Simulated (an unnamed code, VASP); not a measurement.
# BaH4O3 in VASP and in the unnamed code

```
Ba H O
1.0
     6.26501    0.00000    0.00000
     0.00000    4.19053    0.00000
    -2.89114    0.00000    6.47648
Ba H O
2 8 6
Cartesian
  0.2238 1.0476 4.6077
  3.1500 3.1429 1.8688
  -1.8061 3.1429 5.7223
  5.1800 1.0476 0.7542
  2.1921 3.1429 5.6318
  1.1817 1.0476 0.8447
  0.1556 2.3425 2.0748
  0.1556 3.9433 2.0748
  3.2183 1.8481 4.4017
  3.2183 0.2472 4.4017
  -0.3483 3.1429 2.4306
  3.7222 1.0476 4.0458
  -0.8633 3.1429 5.9362
  4.2372 1.0476 0.5403
  2.3136 3.1429 4.6705
  1.0603 1.0476 1.8060
```

Alike in both runs: task electric field gradients; functional r2SCAN; k mesh 4 × 6 × 4; occupations fermi-dirac, width 0.02 eV; no spin polarisation.

|  | VASP | unnamed code |
| --- | --- | --- |
| version | VASP 6.6.1 | unnamed code |
| potentials or method | VASP PAW PBE potentials, release 64 (Ba_sv, H, O) | plane-wave PAW, scalar-relativistic |
| plane-wave cutoff (eV) | 520 | 500 |
| valence electrons in the cell | 64 | 64 |

The unnamed code gave:

```
gap on the k mesh at the Fermi level (eV)                     : 4.93
pressure (GPa)                                                : -0.6
traceless stress, the component that is largest in VASP (GPa) : -0.08
rms of the force components (eV/Å)                            : 0.074
size of Vzz on the site where it differs most (V/Å²)          : 107.2
```

Question: Which values does VASP return?

Answer: gap on the k mesh at the Fermi level (eV): 4.86; pressure (GPa): 0.1; traceless stress, the component that is largest in VASP (GPa): 0.06; rms of the force components (eV/Å): 0.007; size of Vzz on the site where it differs most (V/Å²): 104.6.

VASP's potentials were made for PBE, not for r2SCAN. Atom by atom the forces differ by 0.075 eV/Å (rms over components). With one functional, cell and mesh, what is left measures potentials, basis and numerics.

Neither program's run includes spin-orbit coupling.

Time and hardware:

|  | VASP | unnamed code |
| --- | --- | --- |
| wall time | not given | 77 s |
| run on | 1 core | 1 thread |
| processor | Intel Xeon Platinum 8259CL (Skylake/Cascade Lake) | Intel Xeon Platinum 8375C (Ice Lake) |
| launch command | `mpirun -np 1 vasp_std > vasp.out` | `dft run input.yaml --threads 1 --pin off --max-ram 2560MiB --backend cpu --events-out ev --progress --plain --runs-dir out` |

Each time is that of a single run on a shared host, so it is rough. A time includes anything else that the run computed. The unnamed code was a development build. These times show the scale of the cost.
